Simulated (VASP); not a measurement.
Set up this calculation in VASP 6.6.1, as the native input.

| Item | Value |
| --- | --- |
| Task | single point |
| Functional | PBE |
| Potentials or basis | VASP PAW PBE potentials, release 64 (Re, Ru_pv, W_sv) |
| Cutoff | 520 eV |
| k mesh | 6 × 6 × 4 |
| Occupations | gaussian, width 0.1 eV |
| Spin | collinear spin, ferromagnetic start |
| Starting moments | [1.0, 1.0, 1.0, 1.0, 1.0, 0.0] μB |
| Dipole correction | no |
| Further INCAR settings | ALGO = Normal; EDIFF = 1e-06; NBANDS = 41 |

The structure of Re4RuW lies in POSCAR:

```
Re4RuW
1.0
    4.3895706999      0.0000000000      0.0000000000
   -2.1947853499      3.8014797378      0.0000000000
    0.0000000000      0.0000000000      5.4913067532
Re Ru W
4 1 1
Direct
    0.3333333333      0.6666666667      0.2444363136
    0.3333333333      0.6666666667      0.7555636864
    0.6666666667      0.3333333333      0.7555636864
    0.6666666667      0.3333333333      0.2444363136
    0.0000000000      0.0000000000      0.5000000000
    0.0000000000      0.0000000000      0.0000000000
```

The cell was generated, and may not be a known phase.

The input as run:

INCAR

```
SYSTEM = Re4RuW
PREC = Accurate ; ENCUT = 520
EDIFF = 1E-6 ; ISMEAR = 0
SIGMA = 0.1 ; LREAL = .False.
LASPH = .True. ; NELM = 150
ALGO = Normal ; ISIF = 2
LWAVE = .False. ; LCHARG = .True.
ISPIN = 2 ; MAGMOM = 1 1 1 1 1 0
LORBIT = 11 ; LMAXMIX = 4
GGA = PE ; LELF = .True.
LVHAR = .True. ; NBANDS = 41
```

KPOINTS

```
Automatic mesh
0
Gamma
  6 6 4
  0 0 0
```

Potentials or basis: VASP PAW PBE potentials, release 64 (Re, Ru_pv, W_sv).

Command:

```console
$ cat potpaw_PBE.64/Re/POTCAR potpaw_PBE.64/Ru_pv/POTCAR potpaw_PBE.64/W_sv/POTCAR > POTCAR
$ mpirun -np 1 vasp_std > vasp.out
```

It gave:

The pressure is -0.4 GPa, the largest force is 0.018 eV/Å and the band gap on the k mesh is zero (filled and empty bands overlap). The net moment is 0.00 μB per cell. The valence electrons inside the program's atomic spheres are Re 6.15; Ru 12.59; W 11.98.

Caveat: spin-orbit coupling is left out, which moves the levels of the heavy elements.

Run time: 3.4 min on 1 thread of Intel(R) Xeon(R) Platinum 8259CL CPU @ 2.50GHz (Skylake/Cascade Lake), with other jobs on the host, peak memory 0.34 GiB.
